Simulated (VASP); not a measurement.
Write the native input for VASP 6.6.1 that does the following.

```yaml
Task: relaxation of cell and atoms
Functional: PBE
Potentials_or_basis: VASP PAW PBE potentials, release 64 (Al, In_d, As)
Cutoff: 500 eV
k_mesh: 6 × 6 × 6
Occupations: gaussian, width 0.1 eV
Spin: no spin polarisation
Dipole_correction: no
Further_INCAR_settings: ALGO = Normal; EDIFF = 1e-07; IBRION = 2; EDIFFG = -0.015; NSW = 80; ISIF = 3
```

The structure of Al5InAs6 lies in POSCAR:

```
Al5InAs6
1.0
    0.0000000000      0.0000000000      6.7327785151
    0.0000000000      7.0939474191      0.0000000000
   -6.1435386781     -3.5469737096      0.0000000000
Al In As
5 1 6
Direct
    0.5005120534      0.3333333333      0.3333333333
    0.5005120534      1.0000000000      0.6666666667
    0.0005120534      0.6666666667      0.6666666667
    0.0005120534      0.3333333333      0.0000000000
    0.0005120534      1.0000000000      0.3333333333
    0.5005120534      0.6666666667      1.0000000000
    0.8749879466      0.3333333333      0.3333333333
    0.8749879466      1.0000000000      0.6666666667
    0.8749879466      0.6666666667      1.0000000000
    0.3749879466      0.6666666667      0.6666666667
    0.3749879466      0.3333333333      0.0000000000
    0.3749879466      1.0000000000      0.3333333333
```

The input as run:

INCAR

```
SYSTEM = Al5InAs6
PREC = Accurate
ENCUT = 500
EDIFF = 1E-7
ISMEAR = 0
SIGMA = 0.1
LREAL = .False.
LASPH = .True.
NELM = 120
ALGO = Normal
ISIF = 3
LWAVE = .False.
LCHARG = .False.
GGA = PE
IBRION = 2
NSW = 80
EDIFFG = -0.015
GGA_COMPAT = .False.
NELMIN = 4
```

KPOINTS

```
Automatic mesh
0
Gamma
  6 6 6
  0 0 0
```

Potentials or basis: VASP PAW PBE potentials, release 64 (Al, In_d, As).

Command:

```sh
$ cat potpaw_PBE.64/Al/POTCAR potpaw_PBE.64/In_d/POTCAR potpaw_PBE.64/As/POTCAR > POTCAR
$ mpirun -np 1 vasp_std > vasp.out
```

It gave:

- Relaxed volume: 24.42 Å³/atom
- Relaxed cell: a = 6.731 Å, b = 7.090 Å, c = 7.090 Å, α = 120.00°, β = 90.00°, γ = 90.00°
- Space group after relaxing (to 0.1 Å): P31m (No. 157)
- Energy gained by relaxing: 32.5 meV/atom
- Ionic steps: 14
- Pressure after relaxing: 0.0 GPa
- Largest force after relaxing: 0.012 eV/Å
- Band gap on the k mesh: 1.34 eV

Caveat: spin-orbit coupling is left out, which moves the levels of the heavy elements.

Run time: 64 min on 1 thread of Intel(R) Xeon(R) Platinum 8275CL CPU @ 3.00GHz (Skylake/Cascade Lake), with other jobs on the host, peak memory 0.59 GiB.
